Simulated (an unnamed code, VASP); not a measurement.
## YN: VASP beside the unnamed code

Contents of INCAR:

```
  ALGO = Normal
  EDIFF = 1E-6
  ENCUT = 600
  GGA = PE
  GGA_COMPAT = F
  ISIF = 2
  ISMEAR = -1
  LASPH = T
  LCHARG = F
  LREAL = F
  LWAVE = F
  NBANDS = 15
  NELM = 120
  PREC = Accurate
  SIGMA = 0.05
```

KPOINTS

```
k-points
0
Gamma
  6 6 6
```

Contents of POSCAR:

```
YN
1.0
    0.0000000000      2.4385000000      2.4385000000
    2.4385000000      0.0000000000      2.4385000000
    2.4385000000      2.4385000000      0.0000000000
Y N
1 1
Direct
    0.0000000000      0.0000000000      0.0000000000
    0.5000000000      0.5000000000      0.5000000000
```

The input input.yaml:

```yaml
crystal:
  lattice:
    - [0.0, 2.4385, 2.4385]
    - [2.4385, 0.0, 2.4385]
    - [2.4385, 2.4385, 0.0]
  atoms:
    - { symbol: "Y", position: [0.0, 0.0, 0.0] }
    - { symbol: "N", position: [0.5, 0.5, 0.5] }
kpoints:
  mp_grid: { grid: [6, 6, 6] }
scf:
  occupations: { method: fermi_dirac, width: 0.05 }
hamiltonian:
  xc: pbe
  pseudopotentials: { kind: all_electron, datasets: crystal }
output:
  forces: true
  stress: true
  eigenvalues: true
```

Alike in both runs: task single point; functional PBE; k mesh 6 × 6 × 6; occupations fermi-dirac, width 0.05 eV; no spin polarisation.

|  | VASP | unnamed code |
| --- | --- | --- |
| version | VASP 6.6.1 | unnamed code |
| potentials or method | VASP PAW PBE potentials, release 64 (Y_sv, N), cutoff 600 eV | all-electron PAW datasets made for the crystal |

The unnamed code gave:

```
gap on the k mesh at the Fermi level (eV) : 0.17
least direct gap on the mesh (eV)         : 0.55
pressure (GPa)                            : 3.1
```

Task: What did VASP give for the same quantities?

Result: gap on the k mesh at the Fermi level (eV): 0.17; least direct gap on the mesh (eV): 0.55; pressure (GPa): 2.8.

The unnamed code ran all-electron here, and VASP with PAW potentials.

Run times:

- unnamed code: 2.8 s of wall time on 1 thread of an Arm Neoverse V1, started by `dft run input.yaml --threads 1 --pin off --max-ram 3072MiB --backend cpu --events-out ev --progress --plain --runs-dir out`.

Each time is that of a single run on a shared host, so it is rough. A run may also have computed things that aren't shown. The unnamed code was a development build.
